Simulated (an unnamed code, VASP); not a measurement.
# Ti7Al24: VASP beside the unnamed code

```xyz
31
Lattice="7.6895 0.0000 0.0000 0.0000 7.6895 0.0000 0.0000 0.0000 8.6237" Properties=species:S:1:pos:R:3 pbc="T T T"
Ti    0.0174   -0.0292   -0.0015
Ti    0.0175    3.8527   -0.0015
Ti    1.9217    1.9113    4.3100
Ti    3.8258   -0.0294   -0.0015
Ti    5.7660    1.9111    4.3099
Ti    3.8256    3.8526   -0.0014
Ti    5.7663    5.7562    4.3102
Al    0.0881   -0.1002    4.3102
Al    1.9217    1.9118   -0.0015
Al   -0.0089    1.9117    2.1606
Al    1.9211    0.0316    6.4912
Al   -0.0088    1.9119    6.4598
Al    1.9215    0.0317    2.1291
Al    0.0885    3.9230    4.3104
Al    1.9216    5.7566   -0.0016
Al   -0.0426    5.7562    2.1293
Al    1.9217    3.7919    6.4917
Al   -0.0429    5.7565    6.4915
Al    1.9216    3.7913    2.1291
Al    3.7551   -0.1006    4.3103
Al    5.7663    1.9118   -0.0016
Al    3.8521    1.9112    2.1606
Al    5.7662   -0.0026    6.4599
Al    3.8517    1.9113    6.4597
Al    5.7665   -0.0031    2.1606
Al    3.7545    3.9229    4.3101
Al    5.7664    5.7564   -0.0017
Al    3.8859    5.7564    2.1293
Al    5.7661    3.8259    6.4600
Al    3.8860    5.7564    6.4913
Al    5.7662    3.8261    2.1606
```

Alike in both runs: task single point; functional LDA; k mesh 2 × 2 × 2; occupations methfessel-paxton of order 1, width 0.1 eV; no spin polarisation.

|  | VASP | unnamed code |
| --- | --- | --- |
| version | VASP 6.6.1 | unnamed code |
| potentials or method | VASP PAW LDA potentials, release 64 (Ti_sv, Al) | plane-wave PAW DFT |
| plane-wave cutoff (eV) | 400 | 420 |
| valence electrons in the cell | 156 | 156 |

The unnamed code gave:

* rms of the force components (eV/Å): 0.037

Problem. Estimate VASP's values.

Solution. rms of the force components (eV/Å): 0.035.

The unnamed code warns that its potentials were made for another functional, while VASP's fit it. LDA's correlation is that of Perdew and Zunger in VASP and of Perdew and Wang (1992) in the unnamed code.

The k mesh is coarse, so the values compare programs but aren't converged.

How long it took:

- unnamed code: 11 s of wall time on 4 threads of an Intel Xeon Platinum 8259CL (Skylake/Cascade Lake), started by `dft run input.yaml --threads 4 --pin off --max-ram 9420MiB --backend cpu --events-out ev --progress --plain --runs-dir out`.

Each time is that of a single run on a shared host, so it is rough. A run may also have computed things that aren't shown. The unnamed code was a development build. These times show the scale of the cost.
